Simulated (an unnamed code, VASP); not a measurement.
## Two plane-wave programs on TePtSe

```
Pt Se Te
1.0
     3.71226    0.00000    0.00000
    -1.85613    3.21491    0.00000
     0.00000    0.00000   32.00000
Pt Se Te
1 1 1
Cartesian
  0.0000 0.0000 16.0539
  0.0000 2.1433 17.5046
  0.0000 2.1433 14.4415
```

Alike in both runs: functional PBE; dispersion D3(BJ); k mesh 15 × 15 × 1; occupations gaussian, width 0.1 eV; no spin polarisation.

The unnamed code relaxed the structure, and its values are those at the end. VASP's run is a single point on that final structure, the one shown.

```csv
,VASP,unnamed code
version,VASP 6.6.1,unnamed code
potentials or method,"VASP PAW PBE potentials, release 64 (Pt, Se, Te)","scalar-relativistic, plane waves, PAW"
plane-wave cutoff (eV),400,420
valence electrons in the cell,22,50
```

|  | VASP | unnamed code | unnamed code less VASP |
| --- | --- | --- | --- |
| gap on the k mesh at the Fermi level (eV) | none | none | - |
| rms of the force components (eV/Å) | 0.010 | 0.000 | -0.0100 |

A gap of «none» marks a metal or a gap that the smearing closes. VASP's potentials hold 22 valence electrons a cell and the unnamed code's 50, so a difference there can come from the potentials and not from the codes.

Neither program's run includes spin-orbit coupling.

Time and hardware:

- unnamed code: 245 s of wall time on 1 thread of an Arm Neoverse V2, started by `dft run input.yaml --threads 1 --pin off --max-ram 3072MiB --backend cpu --events-out ev --progress --plain --runs-dir out`.

Each run was timed once on a shared host, so it is rough. The unnamed code's time covers its whole relaxation, of 7 steps. The unnamed code was a development build. These times show the scale of the cost.
